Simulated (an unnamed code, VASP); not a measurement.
# Al2Cu: VASP beside the unnamed code

```
Al Cu
1.0
    -2.03034    2.03034    2.85109
     2.03034   -2.03034    2.85109
     2.03034    2.03034   -2.85109
Al Cu
2 1
Cartesian
  0.0000 2.0303 1.4255
  2.0303 0.0000 1.4255
  0.0000 0.0000 2.8511
```

Alike in both runs: task relaxation of cell and atoms; functional PBE; dispersion D3(BJ); k mesh 14 × 14 × 14; occupations gaussian, width 0.1 eV; no spin polarisation.

```csv
,VASP,unnamed code
version,VASP 6.6.1,unnamed code
potentials or method,"VASP PAW PBE potentials, release 64 (Al, Cu)","scalar-relativistic, plane waves, PAW"
plane-wave cutoff (eV),600,420
valence electrons in the cell,17,25
```

```tsv
	VASP	unnamed code	unnamed code less VASP
gap on the k mesh at the Fermi level, each at its own relaxed structure (eV)	none	none	-
relaxed volume (Å³/atom)	15.51	15.48	-0.028
relaxed length of the cell vector where the two differ most in proportion (Å)	4.038	4.035	-0.0026
```

A gap of «none» marks a metal or a gap that the smearing closes. VASP's potentials hold 17 valence electrons a cell and the unnamed code's 25, so a difference there can come from the potentials and not from the codes.

Time and hardware:

- unnamed code: 25 s of wall time on 2 threads of an Intel Xeon Platinum 8259CL (Skylake/Cascade Lake), started by `dft run input.yaml --threads 2 --pin off --max-ram 5120MiB --backend cpu --events-out ev --progress --plain --runs-dir out`.

Each time is that of a single run on a host shared with other jobs, which can slow it. The unnamed code's time covers its whole relaxation, of 4 steps. The unnamed code was a development build.
